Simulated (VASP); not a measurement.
# Li (P6_3/mmc) in VASP: further runs

The runs below take Li through single point, with LDA.

All numbers are computed with VASP 6.6.1; they aren't measurements. Logs are shortened: lines on timing, memory, paths and dates and some standing lists are left out, and cuts for length are marked.

## Step 1: The cell of the first run

It takes space group P6_3/mmc (No. 194, hexagonal). The conventional cell has a = 2.733 Å, b = 2.733 Å, c = 4.457 Å, α = 90.00°, β = 90.00°, γ = 120.00°. Li (site symmetry -6m2) has 12 Li at 2.73 Å within 3.6 Å.

This isn't the form of Li at room conditions, which is bcc.

## Step 2: Single point, LDA (14.41 Å³/atom)

INCAR

```
PREC = Accurate
ENCUT = 750
EDIFF = 1E-6
ISMEAR = -1
SIGMA = 0.05
LREAL = False
LASPH = True
NELM = 120
ALGO = Normal
ISIF = 2
LWAVE = False
LCHARG = False
GGA = CA
NBANDS = 10
GGA_COMPAT = False
```

KPOINTS

```
regular mesh
0
Gamma
  14 14 8
```

POSCAR

```
Li
1.0
    2.7328763688      0.0000000000      0.0000000000
   -1.3664381844      2.3667403608      0.0000000000
    0.0000000000      0.0000000000      4.4565755858
Li
2
Direct
    0.3333333333      0.6666666667      0.2500000000
    0.6666666667      0.3333333333      0.7500000000
```

Potentials or basis: VASP PAW LDA potentials, release 64 (Li_sv).

Started as:

```sh
$ cat potpaw_LDA.64/Li_sv/POTCAR > POTCAR
$ mpirun -np 1 vasp_std > vasp.out
```

OUTCAR:

```text
PREC = Accurate
   ENCUT = 750
   EDIFF = 1E-6
   ISMEAR = -1
   LREAL = False
   LASPH = True
   NELM = 120
   ISIF = 2
   GGA = CA

 ion  position               nearest neighbor table
   1  0.333  0.667  0.250-
   2  0.667  0.333  0.750-

  LATTYP: Found a hexagonal cell.
 ALAT       =     2.7328763688
 C/A-ratio  =     1.6307271111

  Lattice vectors:

 A1 = (   2.7328763688,   0.0000000000,   0.0000000000)
 A2 = (  -1.3664381844,   2.3667403608,   0.0000000000)
 A3 = (   0.0000000000,   0.0000000000,   4.4565755858)

Analysis of symmetry for initial positions (statically):
=====================================================================
 Subroutine PRICEL returns:
 Original cell was already a primitive cell.

 Routine SETGRP: Setting up the symmetry group for a
 hexagonal supercell.

 Subroutine GETGRP returns: Found 24 space group operations
 (whereof 12 operations were pure point group operations)
 out of a pool of 24 trial point group operations.

The static configuration has the point symmetry D_3d.
 The point group associated with its full space group is D_6h.

Analysis of symmetry for dynamics (positions and initial velocities):
=====================================================================
 Subroutine PRICEL returns:
 Original cell was already a primitive cell.

 Routine SETGRP: Setting up the symmetry group for a
 hexagonal supercell.

 Subroutine GETGRP returns: Found 24 space group operations
 (whereof 12 operations were pure point group operations)
 out of a pool of 24 trial point group operations.

The dynamic configuration has the point symmetry D_3d.
 The point group associated with its full space group is D_6h.

 Subroutine INISYM returns: Found 24 space group operations
 (whereof 12 operations are pure point group operations),
 and found     1 'primitive' translations

----------------------------------------------------------------------------------------

                                     Primitive cell

  volume of cell :      28.8252

  direct lattice vectors                    reciprocal lattice vectors
     2.732876369  0.000000000  0.000000000     0.365914833  0.211261027  0.000000000
    -1.366438184  2.366740361  0.000000000     0.000000000  0.422522055  0.000000000
     0.000000000  0.000000000  4.456575586     0.000000000  0.000000000  0.224387533

  length of vectors
     2.732876369  2.732876369  4.456575586     0.422522055  0.422522055  0.224387533

  position of ions in fractional coordinates (direct lattice)
     0.333333333  0.666666667  0.250000000
     0.666666667  0.333333333  0.750000000

  ion indices of the primitive-cell ions
   primitive index   ion index
                 1           1
                 2           2

----------------------------------------------------------------------------------------

 KPOINTS: regular mesh

Automatic generation of k-mesh.
 Grid dimensions read from file:
 generate k-points for:   14   14    8

 Generating k-lattice:

  Cartesian coordinates                     Fractional coordinates (reciprocal lattice)
     0.026136774  0.015090073  0.000000000     0.071428571  0.000000000  0.000000000
     0.000000000  0.030180147  0.000000000     0.000000000  0.071428571  0.000000000
     0.000000000  0.000000000  0.028048442     0.000000000  0.000000000  0.125000000

  Length of vectors
     0.030180147  0.030180147  0.028048442

  Shift w.r.t. Gamma in fractional coordinates (k-lattice)
     0.000000000  0.000000000  0.000000000

 Subroutine IBZKPT returns following result:
 ===========================================

 Found    120 irreducible k-points:

 Following reciprocal coordinates:
            Coordinates               Weight
  0.000000  0.000000  0.000000      1.000000
  0.071429  0.000000  0.000000      6.000000
  0.142857  0.000000  0.000000      6.000000
  0.214286  0.000000  0.000000      6.000000
  0.285714 -0.000000  0.000000      6.000000
  0.357143  0.000000  0.000000      6.000000
[... 16 lines left out ...]
  0.285714  0.285714  0.000000      6.000000
  0.357143  0.285714  0.000000      6.000000
 [... further k-points ...]
   k-points           NKPTS =    120   k-points in BZ     NKDIM =    120   number of bands    NBANDS=     10
   number of dos      NEDOS =    301   number of ions     NIONS =      2
   total plane-waves  NPLWV =  23040
   dimension x,y,z NGX =    24 NGY =   24 NGZ =   40
   dimension x,y,z NGXF=    48 NGYF=   48 NGZF=   80
   ions per type =               2
   NGX,Y,Z   is equivalent  to a cutoff of  14.60, 14.60, 14.92 a.u.
   NGXF,Y,Z  is equivalent  to a cutoff of  29.20, 29.20, 29.84 a.u.
 SYSTEM =  unknown system
   PREC   = accura    normal or accurate (medium, high low for compatibility)
   ISTART =      0    job   : 0-new  1-cont  2-samecut
   ICHARG =      2    charge: 1-file 2-atom 10-const
   ISPIN  =      1    spin polarized calculation?
   LNONCOLLINEAR =      F non collinear calculations
   LSORBIT =      F    spin-orbit coupling
   LASPH  =      T    aspherical Exc in radial PAW
   ENCUT  =  750.0 eV  55.12 Ry    7.42 a.u.   6.10  6.10  9.95*2*pi/ulx,y,z
   NELM   =    120;   NELMIN=  2; NELMDL= -5     # of ELM steps
   EDIFF  = 0.1E-05   stopping-criterion for ELM
   LREAL  =      F    real-space projection
   EDIFFG = 0.1E-04   stopping-criterion for IOM
   NSW    =      0    number of steps for IOM
   IBRION =     -1    ionic relax: 0-MD 1-quasi-New 2-CG
   NFREE  =      0    steps in history (QN), initial steepest desc. (CG)
   ISIF   =      2    stress and relaxation
   ISYM   =      2    0-nonsym 1-usesym 2-fastsym
   POTIM  = 0.5000    time-step for ionic-motion
   TEBEG  =    0.0;   TEEND  =   0.0 temperature during run
   PSTRESS=    0.0 pullay stress
   NELECT =       6.0000    total number of electrons
   NUPDOWN=      -1.0000    fix difference up-down
   EMIN   =  10.00;   EMAX   =-10.00  energy-range for DOS
   EFERMI =   0.00;   METHOD = LEGACY
   ISMEAR =    -1;   SIGMA  =   0.05  broadening in eV -4-tet -1-fermi 0-gaus
   EFERMI_NEDOS =   21; number of points for ismear=-14 and -15
   IALGO  =     38    algorithm
   IMIX   =      4    mixing-type and parameters
     AMIX     =   0.40;   BMIX     =  1.00
     AMIX_MAG =   1.60;   BMIX_MAG =  1.00
  volume/ion in A,a.u.               =      14.41        97.26
  Fermi-wavevector in a.u.,A,eV,Ry     =   0.970215  1.833440 12.807396  0.941317
  Thomas-Fermi vector in A             =   2.100332
   LORBIT       =      0    0 simple, 1 ext, 2 COOP (PROOUT), +10 PAW based schemes
   GGA     = CA    functional components
   LHFCALC =     F    Hartree Fock is set to
   AEXX    =    0.0000 exact exchange contribution
   IVDW    =     0    specifies the selected vdW correction
   LEPSILON=     F    determine dielectric tensor
   LRPA    =     F    only Hartree local field effects (RPA)
 non-spin polarized calculation
  energy-cutoff  :      750.00
  volume of cell :       28.83
 maximum number of plane-waves:      1362
   NGX = 13   NGY = 13   NGZ = 19

 number of electron       6.0000004 magnetization

 Free energy of the ion-electron system (eV)
  ---------------------------------------------------
  ext. energy  EPLUGINS =         0.00000000
  ---------------------------------------------------
  free energy    TOTEN  =        -3.94717107 eV

  energy without entropy =       -3.94001049  energy(sigma->0) =       -3.94359078

 E-fermi :   1.6836     XC(G=0):  -8.0632

 val. band max:        1.6685477781   @ k =   0.4286   0.0714   0.2500
 cond. band min:       1.7144203872   @ k =   0.1429   0.1429   0.2500
 fundamental gap:      0.0458726091
 Fermi energy:         1.6835784748

 k-point     1 :       0.0000    0.0000    0.0000
  band No.  band energies     occupation
      1     -43.3991      2.00000
      2     -43.3261      2.00000
      3      -2.1477      2.00000
      4       1.5141      1.93474
      5       6.0150      0.00000
      6      17.2266      0.00000
      7      17.2266      0.00000
      8      18.9793      0.00000
      9      18.9793      0.00000
     10      19.8489      0.00000

 k-point     2 :       0.0714    0.0000    0.0000
  band No.  band energies     occupation
      1     -43.3959      2.00000
      2     -43.3247      2.00000
      3      -2.0619      2.00000
      4       1.6486      1.33642
      5       6.0121      0.00000
      6      16.1749      0.00000
      7      16.4485      0.00000
      8      19.0270      0.00000
      9      19.4800      0.00000
     10      19.7303      0.00000

 k-point     3 :       0.1429    0.0000    0.0000
  band No.  band energies     occupation
      1     -43.3869      2.00000
      2     -43.3206      2.00000
      3      -1.8019      2.00000
      4       2.0516      0.00127
      5       5.9976      0.00000
      6      14.1181      0.00000
      7      15.2480      0.00000
      8      19.0599      0.00000
      9      19.0895      0.00000
     10      19.6041      0.00000

 k-point     4 :       0.2143    0.0000    0.0000
  band No.  band energies     occupation
      1     -43.3735      2.00000
      2     -43.3151      2.00000
      3      -1.3661      2.00000
      4       2.7221      0.00000
      5       5.9223      0.00000
      6      12.0716      0.00000
      7      14.1624      0.00000
      8      17.2340      0.00000
      9      17.4478      0.00000
     10      19.0894      0.00000
[... 222 lines left out ...]
 k-point    22 :       0.3571    0.2143    0.0000
  band No.  band energies     occupation
      1     -43.3190      2.00000
      2     -43.3045      2.00000
      3       2.0920      0.00057
      4       4.0777      0.00000
      5       6.6313      0.00000
      6       7.8779      0.00000
      7       9.6451      0.00000
      8      10.0921      0.00000
      9      14.2146      0.00000
     10      15.5525      0.00000

 k-point    23 :       0.2857    0.2857    0.0000
  band No.  band energies     occupation
      1     -43.3177      2.00000
      2     -43.3048      2.00000
      3       2.1289      0.00027
      4       5.1406      0.00000
      5       5.2379      0.00000
      6       7.8108      0.00000
      7       9.6102      0.00000
      8      10.9909      0.00000
      9      12.9934      0.00000
     10      15.8785      0.00000

 k-point    24 :       0.3571    0.2857    0.0000
  band No.  band energies     occupation
      1     -43.3126      2.00000
      2     -43.3070      2.00000
      3       2.8931      0.00000
      4       4.2358      0.00000
      5       5.1761      0.00000
      6       9.0185      0.00000
      7       9.4469      0.00000
      8       9.8917      0.00000
      9      12.4921      0.00000
     10      15.8756      0.00000

 [... further k-points ...]

------------------------ aborting loop because EDIFF is reached ----------------------------------------

  FORCE on cell =-STRESS in cart. coord.  units (eV):
  Direction    XX          YY          ZZ          XY          YZ          ZX
  --------------------------------------------------------------------------------------
  -------------------------------------------------------------------------------------
  Total        1.1257663      1.1257663      1.1427479      0.0000000      0.0000000      0.0000000
  in kB       62.5729937     62.5729937     63.5168766      0.0000000      0.0000000      0.0000000
  external PRESSURE =      62.8876213 kB  Pullay stress =       0.0000000 kB

 VOLUME and BASIS-vectors are now :
 -----------------------------------------------------------------------------
  energy-cutoff  :      750.00
  volume of cell :       28.83
      direct lattice vectors                 reciprocal lattice vectors
     2.732876369  0.000000000  0.000000000     0.365914833  0.211261027  0.000000000
    -1.366438184  2.366740361  0.000000000     0.000000000  0.422522055  0.000000000
     0.000000000  0.000000000  4.456575586     0.000000000  0.000000000  0.224387533

 POSITION                                       TOTAL-FORCE (eV/Angst)
 -----------------------------------------------------------------------------------
     -0.00000      1.57783      1.11414         0.000000     -0.000000      0.000000
      1.36644      0.78891      3.34243        -0.000000      0.000000      0.000000
 -----------------------------------------------------------------------------------
    total drift:                               -0.000000      0.000000      0.000000

  FREE ENERGIE OF THE ION-ELECTRON SYSTEM (eV)
  ---------------------------------------------------
  free  energy   TOTEN  =        -3.9471710675 eV

  energy  without entropy=       -3.9400104898  energy(sigma->0) =       -3.94359078
```

Wall time 32 s (1 thread of Intel Xeon (Emerald Rapids), shared host); peak memory 0.16 GiB.

What came out:

| Property | Result |
| --- | --- |
| Free energy | -3.9472 eV |
| Pressure | 6.3 GPa |
| Band gap on the k mesh | zero (bands 3 and 4 overlap by 4.88 eV) |

Stress tensor (GPa, compression positive):
```
6.26 0.00 0.00
0.00 6.26 0.00
0.00 0.00 6.35
```

Caveat: the cell stands under pressure.

[end of part 1 of 2]

The gap in the log of VASP goes by the Fermi energy; the results here count the filled bands.